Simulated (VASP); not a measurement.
A run of VASP 6.6.1 is set up as follows.

File INCAR:

```
SYSTEM = Te2Mo
PREC = Accurate ; ENCUT = 500
EDIFF = 1E-6 ; ISMEAR = 0
SIGMA = 0.05 ; LREAL = .FALSE.
LASPH = .TRUE. ; NELM = 120
ALGO = Normal ; ISIF = 2
LWAVE = .FALSE. ; LCHARG = .FALSE.
NBANDS = 20 ; GGA_COMPAT = .FALSE.
```

KPOINTS

```
Automatic mesh
0
G
  12 12 2
  0 0 0
```

File POSCAR:

```
Te2Mo
1.0
    3.5461475864      0.0000000000      0.0000000000
   -1.7730737932      3.0710538954      0.0000000000
    0.0000000000      0.0000000000     19.4229595604
Te Mo
2 1
Direct
    0.3333333333      0.6666666667      0.8975436080
    0.3333333333      0.6666666667      0.1024563920
    0.0000000000      0.0000000000      0.0000000000
```

Potentials or basis: VASP PAW LDA potentials, release 64 (Te, Mo_sv).

Run with:

```sh
$ cat potpaw_LDA.64/Te/POTCAR potpaw_LDA.64/Mo_sv/POTCAR > POTCAR
$ mpirun -np 1 vasp_std > vasp.out
```

(1) What does it give for the band gap on the k mesh?

(2) Predict the largest force.

Answers

(1) 0.83 eV (least direct gap 1.19 eV).

(2) 2.360 eV/Å.

Caveat: there is no dipole correction, which matters where the two faces differ; spin-orbit coupling is left out, which moves the levels of the heavy elements.

Cost: the LDA single point behind this (3 atoms in its input) took 4 min on one MPI rank of Intel Xeon 8481C. The host was shared with other jobs.
